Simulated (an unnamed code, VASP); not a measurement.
# Hf2ZrS6: VASP beside the unnamed code

```
Zr Hf S
1.0
     3.66267    0.00000    0.00000
    -1.83134    3.17197    0.00000
     0.00000    0.00000   20.42119
Zr Hf S
1 2 6
Direct
  0.00000 0.00000 0.50000
  0.00000 0.00000 0.83287
  0.00000 0.00000 0.16713
  0.66667 0.33333 0.09653
  0.66667 0.33333 0.42857
  0.66667 0.33333 0.76228
  0.33333 0.66667 0.90347
  0.33333 0.66667 0.23772
  0.33333 0.66667 0.57143
```

Alike in both runs: functional PBE; k mesh 12 × 12 × 2; occupations gaussian, width 0.02 eV; no spin polarisation.

The unnamed code relaxed the structure, and its values are those at the end. VASP's run is a single point on that final structure, the one shown.

|  | VASP | unnamed code |
| --- | --- | --- |
| version | VASP 6.6.1 | unnamed code |
| potentials or method | VASP PAW PBE potentials, release 64 (Zr_sv, Hf_pv, S) | scalar-relativistic, plane waves, PAW |
| plane-wave cutoff (eV) | 520 | 420 |
| valence electrons in the cell | 68 | 100 |

VASP gave:

```
gap on the k mesh at the Fermi level (eV) : 1.12
least direct gap on the mesh (eV)         : 1.69
pressure (GPa)                            : -0.3
rms of the force components (eV/Å)        : 0.026
```

Task: Estimate the unnamed code's values.

Result: gap on the k mesh at the Fermi level (eV): 1.12; least direct gap on the mesh (eV): 1.68; pressure (GPa): 0.0; rms of the force components (eV/Å): 0.001.

VASP's potentials hold 68 valence electrons a cell and the unnamed code's 100, so a difference there can come from the potentials and not from the codes.

Neither program's run includes spin-orbit coupling.

Time and hardware:

|  | VASP | unnamed code |
| --- | --- | --- |
| wall time | not given | 226 s |
| run on | 1 core | 1 thread |
| processor | Intel Xeon Platinum 8259CL (Skylake/Cascade Lake) | Arm Neoverse V2 |
| launch command | `mpirun -np 1 vasp_std > vasp.out` | `dft run input.yaml --threads 1 --pin off --max-ram 2560MiB --backend cpu --events-out ev --progress --plain --runs-dir out` |

Each run was timed once on a shared host, so it is rough. The unnamed code's time covers its whole relaxation, of 7 steps. The unnamed code was a development build.
